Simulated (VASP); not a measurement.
# NbH (C2/m) in VASP: electric field gradients with r2SCAN

Aim: the electric field gradients of NbH with r2SCAN.

Everything below comes from runs of VASP 6.6.1. Logs are shortened: lines on timing, memory, paths and dates and some standing lists are left out, and cuts for length are marked.

## (1) The cell of the first run

The structure is monoclinic, space group C2/m (No. 12). The conventional cell has a = 4.786 Å, b = 3.691 Å, c = 4.804 Å, α = 90.00°, β = 90.00°, γ = 90.00°. Within 2.5 Å of Nb (site symmetry m) lie 4 H at 1.85 to 2.17 Å. H (site symmetry 2) has 1 H at 1.14 Å within 1.5 Å.

## (2) Electric field gradients, r2SCAN (shortest bond scaled by 0.62)

File POSCAR:

```
NbH
1.0
    1.8453665700     -2.3932005300      0.0000000000
    1.8453665700      2.3932005300      0.0000000000
    0.0000000000      0.0000000000      4.8042291500
Nb H
2 2
Direct
    0.7500000000      0.2500000000      0.2688388800
    0.2500000000      0.7500000000      0.7311611200
    0.1550000000      0.1550000000      0.0000000000
    0.8450000000      0.8450000000      0.0000000000
```

File INCAR.step1:

```
  ALGO = Normal
  EDIFF = 1E-4
  ENCUT = 520
  GGA = PE
  ISMEAR = -1
  LASPH = T
  LCHARG = F
  LREAL = F
  LWAVE = T
  NBANDS = 22
  NELM = 100
  PREC = Accurate
  SIGMA = 0.05
```

File INCAR.step2:

```
  ALGO = Normal
  EDIFF = 1E-8
  ENCUT = 520
  ISIF = 2
  ISMEAR = -1
  ISTART = 1
  LASPH = T
  LCHARG = F
  LEFG = T
  LMIXTAU = T
  LREAL = F
  LWAVE = F
  METAGGA = R2SCAN
  NBANDS = 22
  NELM = 100
  PREC = Accurate
  SIGMA = 0.05
```

File KPOINTS:

```
k-points
0
Gamma
  8 8 5
```

Potentials or basis: VASP PAW PBE potentials, release 64 (Nb_sv, H).

Run with:

```console
$ cat potpaw_PBE.64/Nb_sv/POTCAR potpaw_PBE.64/H/POTCAR > POTCAR
$ cp INCAR.step1 INCAR
$ mpirun -np 1 vasp_std > vasp.out
$ cp INCAR.step2 INCAR
$ mpirun -np 1 vasp_std > vasp.out
```

OUTCAR:

```text
EDIFF = 1E-8
   ENCUT = 520
   ISIF = 2
   ISMEAR = -1
   ISTART = 1
   LASPH = T
   LREAL = F
   METAGGA = R2SCAN
   NELM = 100
   PREC = Accurate

 ion  position               nearest neighbor table
   1  0.750  0.250  0.269-   3 1.85   4 1.85   2 2.89   2 2.89
   2  0.250  0.750  0.731-   3 1.85   4 1.85   1 2.89   1 2.89
   3  0.155  0.155  0.000-   1 1.85   2 1.85
   4  0.845  0.845  0.000-   1 1.85   2 1.85

  LATTYP: Found a base centered orthorhombic cell.
 ALAT       =     3.6907331400
 B/A-ratio  =     1.2968699926
 C/A-ratio  =     1.3017004936

  Lattice vectors:

 A1 = (   1.8453665700,  -2.3932005300,   0.0000000000)
 A2 = (   1.8453665700,   2.3932005300,   0.0000000000)
 A3 = (   0.0000000000,   0.0000000000,   4.8042291500)

Analysis of symmetry for initial positions (statically):
=====================================================================
 Subroutine PRICEL returns:
 Original cell was already a primitive cell.

 Routine SETGRP: Setting up the symmetry group for a
 base centered orthorhombic supercell.

 Subroutine GETGRP returns: Found  4 space group operations
 (whereof  4 operations were pure point group operations)
 out of a pool of  8 trial point group operations.

The static configuration has the point symmetry C_2h.

Analysis of symmetry for dynamics (positions and initial velocities):
=====================================================================
 Subroutine PRICEL returns:
 Original cell was already a primitive cell.

 Routine SETGRP: Setting up the symmetry group for a
 base centered orthorhombic supercell.

 Subroutine GETGRP returns: Found  4 space group operations
 (whereof  4 operations were pure point group operations)
 out of a pool of  8 trial point group operations.

The dynamic configuration has the point symmetry C_2h.

 Subroutine INISYM returns: Found  4 space group operations
 (whereof  4 operations are pure point group operations),
 and found     1 'primitive' translations

----------------------------------------------------------------------------------------

                                     Primitive cell

  volume of cell :      42.4341

  direct lattice vectors                    reciprocal lattice vectors
     1.845366570 -2.393200530  0.000000000     0.270948877 -0.208925242  0.000000000
     1.845366570  2.393200530  0.000000000     0.270948877  0.208925242  0.000000000
     0.000000000  0.000000000  4.804229150     0.000000000  0.000000000  0.208149938

  length of vectors
     3.022050058  3.022050058  4.804229150     0.342144780  0.342144780  0.208149938

  position of ions in fractional coordinates (direct lattice)
     0.750000000  0.250000000  0.268838880
     0.250000000  0.750000000  0.731161120
     0.155000000  0.155000000  0.000000000
     0.845000000  0.845000000  0.000000000

  ion indices of the primitive-cell ions
   primitive index   ion index
                 1           1
                 2           2
                 3           3
                 4           4

----------------------------------------------------------------------------------------

 KPOINTS: k-points

Automatic generation of k-mesh.
 Grid dimensions read from file:
 generate k-points for:    8    8    5

 Generating k-lattice:

  Cartesian coordinates                     Fractional coordinates (reciprocal lattice)
     0.033868610 -0.026115655  0.000000000     0.125000000 -0.000000000  0.000000000
     0.033868610  0.026115655  0.000000000    -0.000000000  0.125000000  0.000000000
     0.000000000  0.000000000  0.041629988     0.000000000  0.000000000  0.200000000

  Length of vectors
[... 38 lines left out ...]
   number of dos      NEDOS =    301   number of ions     NIONS =      4
   total plane-waves  NPLWV =  20736
   dimension x,y,z NGX =    24 NGY =   24 NGZ =   36
   dimension x,y,z NGXF=    48 NGYF=   48 NGZF=   72
   ions per type =               2   2
   NGX,Y,Z   is equivalent  to a cutoff of  13.20, 13.20, 12.46 a.u.
   NGXF,Y,Z  is equivalent  to a cutoff of  26.41, 26.41, 24.91 a.u.
 SYSTEM =  unknown system
   PREC   = accura    normal or accurate (medium, high low for compatibility)
   ISTART =      1    job   : 0-new  1-cont  2-samecut
   ICHARG =      0    charge: 1-file 2-atom 10-const
   ISPIN  =      1    spin polarized calculation?
   LNONCOLLINEAR =      F non collinear calculations
   LSORBIT =      F    spin-orbit coupling
   LASPH  =      T    aspherical Exc in radial PAW
   ENCUT  =  520.0 eV  38.22 Ry    6.18 a.u.   5.62  5.62  8.93*2*pi/ulx,y,z
   NELM   =    100;   NELMIN=  2; NELMDL=  0     # of ELM steps
   EDIFF  = 0.1E-07   stopping-criterion for ELM
   LREAL  =      F    real-space projection
   EDIFFG = 0.1E-06   stopping-criterion for IOM
   NSW    =      0    number of steps for IOM
   IBRION =     -1    ionic relax: 0-MD 1-quasi-New 2-CG
   NFREE  =      0    steps in history (QN), initial steepest desc. (CG)
   ISIF   =      2    stress and relaxation
   ISYM   =      2    0-nonsym 1-usesym 2-fastsym
   POTIM  = 0.5000    time-step for ionic-motion
   TEBEG  =    0.0;   TEEND  =   0.0 temperature during run
   PSTRESS=    0.0 pullay stress
   NELECT =      28.0000    total number of electrons
   NUPDOWN=      -1.0000    fix difference up-down
   EMIN   =  10.00;   EMAX   =-10.00  energy-range for DOS
   EFERMI =   0.00;   METHOD = LEGACY
   ISMEAR =    -1;   SIGMA  =   0.05  broadening in eV -4-tet -1-fermi 0-gaus
   EFERMI_NEDOS =   21; number of points for ismear=-14 and -15
   IALGO  =     38    algorithm
   IMIX   =      4    mixing-type and parameters
     AMIX     =   0.40;   BMIX     =  1.00
     AMIX_MAG =   1.60;   BMIX_MAG =  1.00
  volume/ion in A,a.u.               =      10.61        71.59
  Fermi-wavevector in a.u.,A,eV,Ry     =   1.425243  2.693319 27.637768  2.031319
  Thomas-Fermi vector in A             =   2.545648
   LORBIT       =      0    0 simple, 1 ext, 2 COOP (PROOUT), +10 PAW based schemes
   METAGGA = R2SCAN    functional components
   LHFCALC =     F    Hartree Fock is set to
   AEXX    =    0.0000 exact exchange contribution
   IVDW    =     0    specifies the selected vdW correction
   LEPSILON=     F    determine dielectric tensor
   LRPA    =     F    only Hartree local field effects (RPA)
 non-spin polarized calculation
  energy-cutoff  :      520.00
  volume of cell :       42.43
 maximum number of plane-waves:      1156
 NGX is ok and might be reduce to    24
   NGX = 11   NGY = 11   NGZ = 17

 number of electron      27.9999999 magnetization

 Free energy of the ion-electron system (eV)
  ---------------------------------------------------
  ext. energy  EPLUGINS =         0.00000000
  ---------------------------------------------------
  free energy    TOTEN  =       -56.55182984 eV

  energy without entropy =      -56.54560342  energy(sigma->0) =      -56.54871663

 E-fermi :  10.4360     XC(G=0): -13.1847

 val. band max:       10.4247123768   @ k =  -0.3750   0.2500   0.4000
 cond. band min:      10.4499221427   @ k =   0.3750  -0.1250   0.4000
 fundamental gap:      0.0252097659
 Fermi energy:        10.4359535401

 k-point     1 :       0.0000    0.0000    0.0000
  band No.  band energies     occupation
      1     -46.5920      2.00000
      2     -46.4209      2.00000
      3     -22.4559      2.00000
      4     -21.7570      2.00000
      5     -21.5012      2.00000
      6     -21.4940      2.00000
[... 589 lines left out ...]
     21      16.7401      0.00000
     22      19.6598      0.00000

 [... further k-points ...]

------------------------ aborting loop because EDIFF is reached ----------------------------------------

  FORCE on cell =-STRESS in cart. coord.  units (eV):
  Direction    XX          YY          ZZ          XY          YZ          ZX
  --------------------------------------------------------------------------------------
  -------------------------------------------------------------------------------------
  Total       -0.9940173      0.4666358      0.2252666      0.0000000      2.2970316      0.0000000
  in kB      -37.5309067     17.6186721      8.5053438      0.0000000     86.7285522      0.0000000
  external PRESSURE =      -3.8022969 kB  Pullay stress =       0.0000000 kB

 VOLUME and BASIS-vectors are now :
 -----------------------------------------------------------------------------
  energy-cutoff  :      520.00
  volume of cell :       42.43
      direct lattice vectors                 reciprocal lattice vectors
     1.845366570 -2.393200530  0.000000000     0.270948877 -0.208925242  0.000000000
     1.845366570  2.393200530  0.000000000     0.270948877  0.208925242  0.000000000
     0.000000000  0.000000000  4.804229150     0.000000000  0.000000000  0.208149938

 POSITION                                       TOTAL-FORCE (eV/Angst)
 -----------------------------------------------------------------------------------
      1.84537     -1.19660      1.29156         0.000000      0.932812      0.443563
      1.84537      1.19660      3.51267         0.000000     -0.932812     -0.443563
      0.57206      0.00000      0.00000         2.394172      0.000000      0.000000
      3.11867      0.00000      0.00000        -2.394172      0.000000     -0.000000
 -----------------------------------------------------------------------------------
    total drift:                                0.000000      0.000000     -0.000000

  FREE ENERGIE OF THE ION-ELECTRON SYSTEM (eV)
  ---------------------------------------------------
  free  energy   TOTEN  =       -56.5518298435 eV

  energy  without entropy=      -56.5456034183  energy(sigma->0) =      -56.54871663

 Electric field gradients (V/A^2)
---------------------------------------------------------------------
 ion       V_xx      V_yy      V_zz      V_xy      V_xz      V_yz
---------------------------------------------------------------------
   1      11.369   -16.071     4.702     0.000    -0.000   -24.654
   2      11.369   -16.071     4.702    -0.000    -0.000   -24.654
   3      -1.998     0.229     1.769     0.000    -0.000     9.094
   4      -1.998     0.229     1.769    -0.000     0.000     9.094
---------------------------------------------------------------------

 Electric field gradients after diagonalization (V/A^2)
 (convention: |V_zz| > |V_xx| > |V_yy|)
----------------------------------------------------------------------
 ion       V_xx      V_yy      V_zz     asymmetry (V_yy - V_xx)/ V_zz
----------------------------------------------------------------------
   1      21.068    11.369   -32.437       0.299
   2      21.068    11.369   -32.437       0.299
   3      -8.128    -1.998    10.126       0.605
   4      -8.128    -1.998    10.126       0.605
----------------------------------------------------------------------

           NMR quadrupolar parameters

 Cq : quadrupolar parameter    Cq=e*Q*V_zz/h
 eta: asymmetry parameters     (V_yy - V_xx)/ V_zz
 Q  : nuclear electric quadrupole moment in mb (millibarn)
----------------------------------------------------------------------
 ion       Cq(MHz)       eta       Q (mb)
----------------------------------------------------------------------
   1      -0.078       0.299       1.000
   2      -0.078       0.299       1.000
   3       0.024       0.605       1.000
   4       0.024       0.605       1.000
----------------------------------------------------------------------
```

It took 13 min on 1 thread of Oxide Virtual Turin-like, shared host; peak memory 0.18 GiB.

Results:

| Property | Result |
| --- | --- |
| Free energy | -56.5518 eV |
| Pressure | -0.4 GPa |
| Largest force | 2.394 eV/Å |
| Band gap on the k mesh | zero (bands 14 and 15 overlap by 2.88 eV) |
| Largest electric field gradient by atom | Nb -32.4; H +10.1 V/Å² |

Forces on the atoms (eV/Å):
```
Nb   0.000  0.933  0.444
Nb   0.000 -0.933 -0.444
H    2.394  0.000  0.000
H   -2.394  0.000  0.000
```

Stress tensor (GPa, compression positive):
```
-3.75  0.00  0.00
 0.00  1.76  8.67
 0.00  8.67  0.85
```

Electric field gradients, principal values (V/Å²):
```
atom   least  middle  greatest (by size)
1 Nb  11.369  21.068             -32.437
2 Nb  11.369  21.068             -32.437
 3 H  -1.998  -8.128              10.126
 4 H  -1.998  -8.128              10.126
```

Caveat: the cell differs from its parent crystal (shortest bond scaled by 0.62); the stress differs along the axes, from -4 to 2 GPa; without QUAD_EFG the Cq values of the log hold for a quadrupole moment of 1 mb, not for the nuclei; the PAW data sets were made with another functional, which shifts forces and pressure a little.

The gap in the log of VASP goes by the Fermi energy; the results here count the filled bands.